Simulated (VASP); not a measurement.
Here is a VASP 6.6.1 calculation.

File INCAR:

```
PREC = Accurate ; ENCUT = 500
EDIFF = 1E-6 ; ISMEAR = 0
SIGMA = 0.15 ; LREAL = F
LASPH = T ; NELM = 120
ALGO = Normal ; ISIF = 2
LWAVE = F ; LCHARG = F
GGA = PE ; IVDW = 12
NBANDS = 22 ; GGA_COMPAT = F
```

Contents of KPOINTS:

```
regular mesh
0
Gamma
  10 10 10
```

POSCAR

```
InSb3
1.0
    4.7333130259      0.0000000000      0.0000000000
    0.0000000000      4.7333130259      0.0000000000
    0.0000000000      0.0000000000      4.7333130259
In Sb
1 3
Direct
   -0.0950708304      0.0000000000     -0.0475354152
    0.5000000000      0.0000000000      0.5000000000
    0.0000000000      0.5000000000      0.5000000000
    0.5000000000      0.5000000000      0.0000000000
```

Potentials or basis: VASP PAW PBE potentials, release 64 (In_d, Sb).

Command:

```bash
$ cat potpaw_PBE.64/In_d/POTCAR potpaw_PBE.64/Sb/POTCAR > POTCAR
$ mpirun -np 1 vasp_std > vasp.out
```

(1) Estimate the band gap on the k mesh.

(2) Predict the dispersion energy per atom.

Results:

(1) zero (bands 14 and 15 overlap by 4.80 eV).

(2) -0.478 eV.

Caveat: the cell differs from its parent crystal (atom 1 (In) moved by (-0.450, -0.225) A along x and z); spin-orbit coupling is left out, which moves the levels of the heavy elements; forces of over 1 eV/Å act on the atoms, so gaps and moduli don't describe the material at rest.

Time and hardware: the PBE+D3(BJ) single point behind this (4 atoms in its input) needed 9.5 min of wall time on one MPI rank of virtual AMD Turin. The host was shared, so the time is rough.
